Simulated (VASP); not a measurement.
# ZnSe (F-43m) in VASP: further runs, part 2 of 2

VASP 6.6.1. Earlier steps stand in the parts before.

## 3. Single point, HSE06 (strain -1.5%)

POSCAR reads:

```
ZnSe
1.0
    0.0000000000      2.7899343746      2.7899343746
    2.7899343746      0.0000000000      2.7899343746
    2.7899343746      2.7899343746      0.0000000000
Zn Se
1 1
Direct
    0.0000000000      0.0000000000      0.0000000000
    0.2500000000      0.2500000000      0.2500000000
```

INCAR.step1 reads:

```
SYSTEM = ZnSe
ALGO = Normal ; EDIFF = 1E-5
ENCUT = 520 ; GGA = PE
ISIF = 2 ; ISMEAR = 0
LASPH = .True. ; LREAL = .False.
LWAVE = .True. ; NBANDS = 16
NELM = 60 ; PREC = Accurate
SIGMA = 0.01
```

INCAR.step2 reads:

```
SYSTEM = ZnSe
ALGO = Normal ; EDIFF = 1E-6
ENCUT = 520 ; GGA = PE
HFSCREEN = 0.2079 ; ISIF = 2
ISMEAR = 0 ; ISTART = 1
LASPH = .True. ; LCHARG = .True.
LELF = .True. ; LHFCALC = .True.
LREAL = .False. ; LVHAR = .True.
LWAVE = .False. ; NBANDS = 16
NELM = 60 ; PREC = Accurate
PRECFOCK = Normal ; SIGMA = 0.01
```

KPOINTS reads:

```
k-points
0
Gamma
  6 6 6
  0 0 0
```

Potentials or basis: VASP PAW PBE potentials, release 64 (Zn, Se).

On the command line:

```
cat potpaw_PBE.64/Zn/POTCAR potpaw_PBE.64/Se/POTCAR > POTCAR
cp INCAR.step1 INCAR
mpirun -np 1 vasp_std > vasp.out
cp INCAR.step2 INCAR
mpirun -np 1 vasp_std > vasp.out
```

OUTCAR:

```text
SYSTEM = ZnSe
   EDIFF = 1E-6
   ENCUT = 520
   GGA = PE
   HFSCREEN = 0.2079
   ISIF = 2
   ISMEAR = 0
   ISTART = 1
   LASPH = .True.
   LHFCALC = .True.
   LREAL = .False.
   NELM = 60
   PREC = Accurate
   PRECFOCK = Normal

 ion  position               nearest neighbor table
   1  0.000  0.000  0.000-   2 2.42   2 2.42   2 2.42   2 2.42
   2  0.250  0.250  0.250-   1 2.42   1 2.42   1 2.42   1 2.42

  LATTYP: Found a face centered cubic cell.
 ALAT       =     5.5798687492

  Lattice vectors:

 A1 = (   0.0000000000,   2.7899343746,   2.7899343746)
 A2 = (   2.7899343746,   0.0000000000,   2.7899343746)
 A3 = (   2.7899343746,   2.7899343746,   0.0000000000)

Analysis of symmetry for initial positions (statically):
=====================================================================
 Subroutine PRICEL returns:
 Original cell was already a primitive cell.

 Routine SETGRP: Setting up the symmetry group for a
 face centered cubic supercell.

 Subroutine GETGRP returns: Found 24 space group operations
 (whereof 24 operations were pure point group operations)
 out of a pool of 48 trial point group operations.

The static configuration has the point symmetry T_d .

Analysis of symmetry for dynamics (positions and initial velocities):
=====================================================================
 Subroutine PRICEL returns:
 Original cell was already a primitive cell.

 Routine SETGRP: Setting up the symmetry group for a
 face centered cubic supercell.

 Subroutine GETGRP returns: Found 24 space group operations
 (whereof 24 operations were pure point group operations)
 out of a pool of 48 trial point group operations.

The dynamic configuration has the point symmetry T_d .

 Subroutine INISYM returns: Found 24 space group operations
 (whereof 24 operations are pure point group operations),
 and found     1 'primitive' translations

[... 109 lines left out ...]
   LORBIT       =      0    0 simple, 1 ext, 2 COOP (PROOUT), +10 PAW based schemes
   GGA     = PE    functional components
   LHFCALC =     T    Hartree Fock is set to
   PRECFOCK=normal    Normal, Fast or Accurate (Low or Medium for compatibility)
   ENCUT4O =  -1.0   cutoff for four orbital integrals eV
   NKREDX  =     1    reduce k-point grid by
   NKREDY  =     1    reduce k-point grid by
   NKREDZ  =     1    reduce k-point grid by
   AEXX    =    0.2500 exact exchange contribution
   HFSCREEN=    0.2079 screening length (either q_TF or 0.3 A-1)
   HFSCREENC=   0.2079 screening length for correlation (either q_TF or 0.3 A-1)
   ENCUTFOCK=  -1.0 apply spherical cutoff to Coloumb kernel
   IVDW    =     0    specifies the selected vdW correction
   LEPSILON=     F    determine dielectric tensor
   LRPA    =     F    only Hartree local field effects (RPA)
 non-spin polarized calculation
 Gauss-broadening in eV      SIGMA  =   0.01
  energy-cutoff  :      520.00
  volume of cell :       43.43
 maximum number of plane-waves:      1211
 NGX is ok and might be reduce to    30

 number of electron      17.9999984 magnetization

 Free energy of the ion-electron system (eV)
  ---------------------------------------------------
  ext. energy  EPLUGINS =         0.00000000
  ---------------------------------------------------
  free energy    TOTEN  =        -7.38854370 eV

  energy without entropy =       -7.38854370  energy(sigma->0) =       -7.38854370

 E-fermi :   1.4374     XC(G=0):  -7.9053

 val. band max:        1.3653645719   @ k =   0.0000   0.0000   0.0000
 cond. band min:       3.9855750640   @ k =   0.0000   0.0000   0.0000
 fundamental gap:      2.6202104921
 Fermi energy:         1.4374071500

 k-point     1 :       0.0000    0.0000    0.0000
  band No.  band energies     occupation
      1     -13.3403      2.00000
      2      -6.9673      2.00000
      3      -6.9673      2.00000
      4      -6.9673      2.00000
      5      -6.5968      2.00000
      6      -6.5968      2.00000
[... 281 lines left out ...]
      3      -6.7592      2.00000
      4      -6.6722      2.00000
      5      -6.5809      2.00000
      6      -6.2438      2.00000
[... 8 lines left out ...]
     15      16.8973      0.00000
     16      17.1972      0.00000

------------------------ aborting loop because EDIFF is reached ----------------------------------------

  FORCE on cell =-STRESS in cart. coord.  units (eV):
  Direction    XX          YY          ZZ          XY          YZ          ZX
  --------------------------------------------------------------------------------------
  -------------------------------------------------------------------------------------
  Total        1.2556863      1.2556863      1.2556863      0.0000000      0.0000000      0.0000000
  in kB       46.3211963     46.3211963     46.3211963      0.0000000      0.0000000      0.0000000
  external PRESSURE =      46.3211963 kB  Pullay stress =       0.0000000 kB

 VOLUME and BASIS-vectors are now :
 -----------------------------------------------------------------------------
  energy-cutoff  :      520.00
  volume of cell :       43.43
      direct lattice vectors                 reciprocal lattice vectors
     0.000000000  2.789934375  2.789934375    -0.179215685  0.179215685  0.179215685
     2.789934375  0.000000000  2.789934375     0.179215685 -0.179215685  0.179215685
     2.789934375  2.789934375  0.000000000     0.179215685  0.179215685 -0.179215685

 POSITION                                       TOTAL-FORCE (eV/Angst)
 -----------------------------------------------------------------------------------
      0.00000      0.00000      0.00000        -0.000000      0.000000     -0.000000
      1.39497      1.39497      1.39497         0.000000     -0.000000      0.000000
 -----------------------------------------------------------------------------------
    total drift:                                0.000094      0.000067      0.000045

  FREE ENERGIE OF THE ION-ELECTRON SYSTEM (eV)
  ---------------------------------------------------
  free  energy   TOTEN  =        -7.3885437043 eV

  energy  without entropy=       -7.3885437043  energy(sigma->0) =       -7.38854370
```

Run time: 36 min. Hardware: 1 thread of Intel Xeon Platinum 8488C (Sapphire Rapids), shared host; peak memory 0.29 GiB.

Results:

```yaml
Free_energy: -7.3885 eV
Pressure: 4.6 GPa
Band_gap_on_the_k_mesh: 2.62 eV
```

Levels at points of the mesh, in eV from the valence-band top:
| k point | band 7 | band 8 | band 9 | band 10 | band 11 | band 12 |
| --- | --- | --- | --- | --- | --- | --- |
| (0.00, 0.00, 0.00) | 0.00 | 0.00 | 0.00 | 2.62 | 6.93 | 6.93 |
| (0.50, 0.00, 0.00) | -5.87 | -0.99 | -0.99 | 3.74 | 7.49 | 7.49 |
| (0.50, 0.50, 0.00) | -5.38 | -2.49 | -2.49 | 3.75 | 4.49 | 12.57 |

Caveat: the cell differs from its parent crystal (strain -1.5%); the cell stands under pressure; the PAW data sets were made with another functional, which shifts forces and pressure a little.
